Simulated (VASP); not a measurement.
# SiO2 (P4_12_12) in VASP: single point with r2SCAN

Aim: the single point of SiO2 with r2SCAN.

Everything below comes from runs of VASP 6.6.1. Logs are shortened: lines on timing, memory, paths and dates and some standing lists are left out, and cuts for length are marked.

### Step 1. The cell of the first run

It takes space group P4_12_12 (No. 92, tetragonal). The conventional cell has a = 5.081 Å, b = 5.081 Å, c = 7.094 Å, α = 90.00°, β = 90.00°, γ = 90.00°. Within 2.2 Å of Si (site symmetry 2) lie 4 O at 1.63 Å. O (site symmetry 1) has 2 Si at 1.63 Å within 2.2 Å.

### Step 2. Single point, r2SCAN

POSCAR reads:

```
SiO2
1.0
    0.0000000000      5.0813926900      7.0944098900
    5.0813926900      0.0000000000      7.0944098900
    5.0813926900      5.0813926900      0.0000000000
Si O
8 16
Direct
    0.2500000000      0.2500000000      0.4557663000
    0.7500000000      0.7500000000      0.9557663000
    0.0807663000      0.6692337000      0.1250000000
    0.5807663000      0.1692337000      0.6250000000
    0.4192337000      0.8307663000      0.3750000000
    0.9192337000      0.3307663000      0.8750000000
    0.0000000000      0.0000000000      0.2942337000
    0.5000000000      0.5000000000      0.7942337000
    0.0892867275      0.2360795175      0.6696805075
    0.5892867275      0.7360795175      0.1696805075
    0.4860795175      0.3392867275      0.7549532475
    0.9860795175      0.8392867275      0.2549532475
    0.4107132725      0.2639204825      0.4950467525
    0.9107132725      0.7639204825      0.9950467525
    0.2053194925      0.8700467525      0.3889204825
    0.7053194925      0.3700467525      0.8889204825
    0.0139204825      0.1607132725      0.0803194925
    0.5139204825      0.6607132725      0.5803194925
    0.3799532475      0.0446805075      0.3610795175
    0.8799532475      0.5446805075      0.8610795175
    0.2946805075      0.6299532475      0.9642867275
    0.7946805075      0.1299532475      0.4642867275
    0.1200467525      0.4553194925      0.2857132725
    0.6200467525      0.9553194925      0.7857132725
```

INCAR.step1 reads:

```
PREC = Accurate
ENCUT = 660
ISMEAR = -1
SIGMA = 0.01
LREAL = False
LASPH = True
NELM = 120
NBANDS = 82
GGA = PE
ALGO = Normal
EDIFF = 1E-5
LWAVE = True
LCHARG = False
GGA_COMPAT = False
```

INCAR.step2 reads:

```
PREC = Accurate
ENCUT = 660
EDIFF = 1E-6
ISMEAR = -1
SIGMA = 0.01
LREAL = False
LASPH = True
NELM = 120
ALGO = Normal
ISIF = 2
LWAVE = False
LCHARG = False
METAGGA = R2SCAN
LMIXTAU = True
NBANDS = 82
ISTART = 1
GGA_COMPAT = False
```

KPOINTS reads:

```
Automatic mesh
0
Gamma
  1 1 1
  0.25 0.25 0.25
```

Potentials or basis: VASP PAW PBE potentials, release 64 (Si, O).

Started as:

```
cat potpaw_PBE.64/Si/POTCAR potpaw_PBE.64/O/POTCAR > POTCAR
cp INCAR.step1 INCAR
mpirun -np 1 vasp_std > vasp.out
cp INCAR.step2 INCAR
mpirun -np 1 vasp_std > vasp.out
```

OUTCAR:

```text
PREC = Accurate
   ENCUT = 660
   EDIFF = 1E-6
   ISMEAR = -1
   LREAL = False
   LASPH = True
   NELM = 120
   ISIF = 2
   METAGGA = R2SCAN
   ISTART = 1

 ion  position               nearest neighbor table
   1  0.250  0.250  0.456-   9 1.63  13 1.63  19 1.63  23 1.63   5 3.13   6 3.13   3 3.13   4 3.13

   2  0.750  0.750  0.956-  10 1.63  14 1.63  20 1.63  24 1.63   5 3.13   6 3.13   3 3.13   4 3.13

   3  0.081  0.669  0.125-  21 1.63  23 1.63  12 1.63  14 1.63   1 3.13   2 3.13   7 3.13   8 3.13

   4  0.581  0.169  0.625-  22 1.63  24 1.63  11 1.63  13 1.63   1 3.13   2 3.13   7 3.13   8 3.13

   5  0.419  0.831  0.375-  15 1.63  19 1.63  18 1.63  10 1.63   1 3.13   2 3.13   7 3.13   8 3.13

   6  0.919  0.331  0.875-  16 1.63  20 1.63  17 1.63   9 1.63   1 3.13   2 3.13   7 3.13   8 3.13

   7  0.000  0.000  0.294-  12 1.63  17 1.63  15 1.63  22 1.63   5 3.13   6 3.13   3 3.13   4 3.13

   8  0.500  0.500  0.794-  11 1.63  18 1.63  16 1.63  21 1.63   5 3.13   6 3.13   3 3.13   4 3.13

   9  0.089  0.236  0.670-   1 1.63   6 1.63
  10  0.589  0.736  0.170-   2 1.63   5 1.63
  11  0.486  0.339  0.755-   8 1.63   4 1.63
  12  0.986  0.839  0.255-   7 1.63   3 1.63
  13  0.411  0.264  0.495-   1 1.63   4 1.63
  14  0.911  0.764  0.995-   2 1.63   3 1.63
[... 8 lines left out ...]
  23  0.120  0.455  0.286-   3 1.63   1 1.63
  24  0.620  0.955  0.786-   4 1.63   2 1.63

  LATTYP: Found a body centered tetragonal cell.
 ALAT       =     7.1861744579
 C/A-ratio  =     1.9744608015

  Lattice vectors:

 A1 = (  -5.0813926900,   0.0000000000,   7.0944098900)
 A2 = (   5.0813926900,   0.0000000000,   7.0944098900)
 A3 = (   0.0000000000,   5.0813926900,  -7.0944098900)

Analysis of symmetry for initial positions (statically):
=====================================================================
 Subroutine PRICEL returns following result:

  LATTYP: Found a simple tetragonal cell.
 ALAT       =     5.0813926900
 C/A-ratio  =     1.3961546219

  Lattice vectors:

 A1 = (   5.0813926900,   0.0000000000,   0.0000000000)
 A2 = (   0.0000000000,   5.0813926900,   0.0000000000)
 A3 = (   0.0000000000,   0.0000000000,   7.0944098900)

   2 primitive cells build up your supercell.

 Routine SETGRP: Setting up the symmetry group for a
 body centered tetragonal supercell.

 Subroutine GETGRP returns: Found  8 space group operations
 (whereof  2 operations were pure point group operations)
 out of a pool of 16 trial point group operations.

The static configuration has the point symmetry C_2 .
 The point group associated with its full space group is D_4 .

Analysis of symmetry for dynamics (positions and initial velocities):
=====================================================================
 Subroutine PRICEL returns following result:

  LATTYP: Found a simple tetragonal cell.
 ALAT       =     5.0813926900
 C/A-ratio  =     1.3961546219

  Lattice vectors:

 A1 = (   5.0813926900,   0.0000000000,   0.0000000000)
 A2 = (   0.0000000000,   5.0813926900,   0.0000000000)
 A3 = (   0.0000000000,   0.0000000000,   7.0944098900)

   2 primitive cells build up your supercell.

 Routine SETGRP: Setting up the symmetry group for a
 body centered tetragonal supercell.

 Subroutine GETGRP returns: Found  8 space group operations
 (whereof  2 operations were pure point group operations)
 out of a pool of 16 trial point group operations.

The dynamic configuration has the point symmetry C_2 .
 The point group associated with its full space group is D_4 .

 Subroutine INISYM returns: Found  8 space group operations
 (whereof  2 operations are pure point group operations),
 and found     2 'primitive' translations

----------------------------------------------------------------------------------------

                                     Primitive cell

  volume of cell :     183.1816

  direct lattice vectors                    reciprocal lattice vectors
     5.081392690  0.000000000  0.000000000     0.196796442  0.000000000  0.000000000
     0.000000000  5.081392690  0.000000000     0.000000000  0.196796442  0.000000000
     0.000000000  0.000000000  7.094409890     0.000000000  0.000000000  0.140956051

  length of vectors
     5.081392690  5.081392690  7.094409890     0.196796442  0.196796442  0.140956051

  position of ions in fractional coordinates (direct lattice)
     0.705766300  0.705766300  0.500000000
     0.794233700  0.205766300  0.750000000
     0.205766300  0.794233700  0.250000000
     0.294233700  0.294233700  0.000000000
     0.905760025  0.758967235  0.325366245
     0.094239975  0.241032765  0.825366245
     0.758967235  0.905760025  0.674633755
     0.258967235  0.594239975  0.075366245
     0.241032765  0.094239975  0.174633755
     0.405760025  0.741032765  0.424633755
     0.594239975  0.258967235  0.924633755
     0.741032765  0.405760025  0.575366245

  ion indices of the primitive-cell ions
   primitive index   ion index
                 1           1
                 2           4
                 3           5
                 4           7
                 5           9
                 6          11
                 7          13
                 8          15
                 9          17
                10          19
                11          22
                12          23

----------------------------------------------------------------------------------------

 KPOINTS: Automatic mesh

Automatic generation of k-mesh.
 Grid dimensions read from file:
 generate k-points for:    1    1    1

 Generating k-lattice:

  Cartesian coordinates                     Fractional coordinates (reciprocal lattice)
    -0.098398221  0.098398221  0.070478025     1.000000000  0.000000000  0.000000000
     0.098398221 -0.098398221  0.070478025     0.000000000  1.000000000  0.000000000
     0.098398221  0.098398221 -0.070478025    -0.000000000 -0.000000000  1.000000000

  Length of vectors
     0.155985806  0.155985806  0.155985806

  Shift w.r.t. Gamma in fractional coordinates (k-lattice)
     0.250000000  0.250000000  0.250000000

 Subroutine IBZKPT returns following result:
 ===========================================

 Found      1 irreducible k-points:

 Following reciprocal coordinates:
            Coordinates               Weight
  0.250000  0.250000  0.250000      8.000000
   k-points           NKPTS =      1   k-points in BZ     NKDIM =      1   number of bands    NBANDS=     82
   number of dos      NEDOS =    301   number of ions     NIONS =     24
   total plane-waves  NPLWV = 384000
   dimension x,y,z NGX =    80 NGY =   80 NGZ =   60
   dimension x,y,z NGXF=   160 NGYF=  160 NGZF=  120
   ions per type =               8  16
   NGX,Y,Z   is equivalent  to a cutoff of  15.24, 15.24, 13.88 a.u.
   NGXF,Y,Z  is equivalent  to a cutoff of  30.48, 30.48, 27.76 a.u.
 SYSTEM =  unknown system
   PREC   = accura    normal or accurate (medium, high low for compatibility)
   ISTART =      1    job   : 0-new  1-cont  2-samecut
   ICHARG =      0    charge: 1-file 2-atom 10-const
   ISPIN  =      1    spin polarized calculation?
   LNONCOLLINEAR =      F non collinear calculations
   LSORBIT =      F    spin-orbit coupling
   LASPH  =      T    aspherical Exc in radial PAW
   ENCUT  =  660.0 eV  48.51 Ry    6.96 a.u.  18.28 18.28 15.05*2*pi/ulx,y,z
   NELM   =    120;   NELMIN=  2; NELMDL=  0     # of ELM steps
   EDIFF  = 0.1E-05   stopping-criterion for ELM
   LREAL  =      F    real-space projection
   EDIFFG = 0.1E-04   stopping-criterion for IOM
   NSW    =      0    number of steps for IOM
   IBRION =     -1    ionic relax: 0-MD 1-quasi-New 2-CG
   NFREE  =      0    steps in history (QN), initial steepest desc. (CG)
   ISIF   =      2    stress and relaxation
   ISYM   =      2    0-nonsym 1-usesym 2-fastsym
   POTIM  = 0.5000    time-step for ionic-motion
   TEBEG  =    0.0;   TEEND  =   0.0 temperature during run
   PSTRESS=    0.0 pullay stress
   NELECT =     128.0000    total number of electrons
   NUPDOWN=      -1.0000    fix difference up-down
   EMIN   =  10.00;   EMAX   =-10.00  energy-range for DOS
   EFERMI =   0.00;   METHOD = LEGACY
   ISMEAR =    -1;   SIGMA  =   0.01  broadening in eV -4-tet -1-fermi 0-gaus
   EFERMI_NEDOS =   21; number of points for ismear=-14 and -15
   IALGO  =     38    algorithm
   IMIX   =      4    mixing-type and parameters
     AMIX     =   0.40;   BMIX     =  1.00
     AMIX_MAG =   1.60;   BMIX_MAG =  1.00
  volume/ion in A,a.u.               =      15.27       103.01
  Fermi-wavevector in a.u.,A,eV,Ry     =   1.153031  2.178912 18.088672  1.329480
  Thomas-Fermi vector in A             =   2.289678
   LORBIT       =      0    0 simple, 1 ext, 2 COOP (PROOUT), +10 PAW based schemes
   METAGGA = R2SCAN    functional components
   LHFCALC =     F    Hartree Fock is set to
   AEXX    =    0.0000 exact exchange contribution
   IVDW    =     0    specifies the selected vdW correction
   LEPSILON=     F    determine dielectric tensor
   LRPA    =     F    only Hartree local field effects (RPA)
 non-spin polarized calculation
  energy-cutoff  :      660.00
  volume of cell :      366.36
 maximum number of plane-waves:     14096
 NGX is ok and might be reduce to    80

 number of electron     128.0000012 magnetization

 Free energy of the ion-electron system (eV)
  ---------------------------------------------------
  ext. energy  EPLUGINS =         0.00000000
  ---------------------------------------------------
  free energy    TOTEN  =      -238.27738192 eV

  energy without entropy =     -238.27738192  energy(sigma->0) =     -238.27738192

 E-fermi :  -0.4799     XC(G=0):  -8.5229

 val. band max:       -0.8237735452   @ k =   0.2500   0.2500   0.2500
 cond. band min:       5.8128174239   @ k =   0.2500   0.2500   0.2500
 fundamental gap:      6.6365909691
 Fermi energy:        -0.4799046192

 k-point     1 :       0.2500    0.2500    0.2500
  band No.  band energies     occupation
      1     -20.9531      2.00000
      2     -20.4442      2.00000
      3     -20.3472      2.00000
      4     -20.3351      2.00000
      5     -19.9935      2.00000
      6     -19.9420      2.00000
[... 68 lines left out ...]
     75       9.5749      0.00000
     76       9.6375      0.00000
 [bands above 76 left out]

------------------------ aborting loop because EDIFF is reached ----------------------------------------

  FORCE on cell =-STRESS in cart. coord.  units (eV):
  Direction    XX          YY          ZZ          XY          YZ          ZX
  --------------------------------------------------------------------------------------
  -------------------------------------------------------------------------------------
  Total      -10.1013765    -10.1013765    -10.5102914      0.0000000      0.0000000      0.0000000
  in kB      -44.1752840    -44.1752840    -45.9635484      0.0000000      0.0000000      0.0000000
  external PRESSURE =     -44.7713721 kB  Pullay stress =       0.0000000 kB

 VOLUME and BASIS-vectors are now :
 -----------------------------------------------------------------------------
  energy-cutoff  :      660.00
  volume of cell :      366.36
      direct lattice vectors                 reciprocal lattice vectors
     0.000000000  5.081392690  7.094409890    -0.098398221  0.098398221  0.070478025
     5.081392690  0.000000000  7.094409890     0.098398221 -0.098398221  0.070478025
     5.081392690  5.081392690  0.000000000     0.098398221  0.098398221 -0.070478025

 POSITION                                       TOTAL-FORCE (eV/Angst)
 -----------------------------------------------------------------------------------
      3.58628      3.58628      3.54720        -0.038991     -0.038991     -0.000000
      8.66767      8.66767     10.64161        -0.038991     -0.038991     -0.000000
      4.03581      1.04558      5.32081         0.038991     -0.038991     -0.000000
      4.03581      6.12697      5.32081         0.038991     -0.038991     -0.000000
      6.12697      4.03581      8.86801        -0.038991      0.038991     -0.000000
      6.12697      9.11721      8.86801        -0.038991      0.038991     -0.000000
[... 16 lines left out ...]
      3.76548      2.06183      4.08188         0.023405      0.141509      0.231683
      8.84687      7.14322     11.17629         0.023405      0.141509      0.231683
 -----------------------------------------------------------------------------------
    total drift:                                0.000003     -0.000003      0.000000

  FREE ENERGIE OF THE ION-ELECTRON SYSTEM (eV)
  ---------------------------------------------------
  free  energy   TOTEN  =      -238.2773819193 eV

  energy  without entropy=     -238.2773819193  energy(sigma->0) =     -238.27738192
```

Wall time 6.8 min (1 thread of Intel Xeon 8481C, shared host); peak memory 0.87 GiB.

Results:

| Quantity | Value |
| --- | --- |
| Free energy | -238.2774 eV |
| Pressure | -4.5 GPa |
| Largest force | 0.272 eV/Å |

Forces in eV/Å, atoms in the order of the input:
```
Si  -0.039 -0.039  0.000
Si  -0.039 -0.039  0.000
Si   0.039 -0.039  0.000
Si   0.039 -0.039  0.000
Si  -0.039  0.039  0.000
Si  -0.039  0.039  0.000
Si   0.039  0.039  0.000
Si   0.039  0.039  0.000
O    0.142 -0.023  0.232
O    0.142 -0.023  0.232
O   -0.142  0.023  0.232
O   -0.142  0.023  0.232
O   -0.023  0.142 -0.232
O   -0.023  0.142 -0.232
O   -0.023 -0.142  0.232
O   -0.023 -0.142  0.232
O    0.023 -0.142 -0.232
O    0.023 -0.142 -0.232
O    0.142  0.023 -0.232
O    0.142  0.023 -0.232
O   -0.142 -0.023 -0.232
O   -0.142 -0.023 -0.232
O    0.023  0.142  0.232
O    0.023  0.142  0.232
```

Stress tensor (GPa, compression positive):
```
-4.42  0.00  0.00
 0.00 -4.42  0.00
 0.00  0.00 -4.60
```

Caveat: the k points lie up to 0.98 Å⁻¹ apart, too coarse for converged energies, forces and pressures; the PAW data sets were made with another functional, which shifts forces and pressure a little.
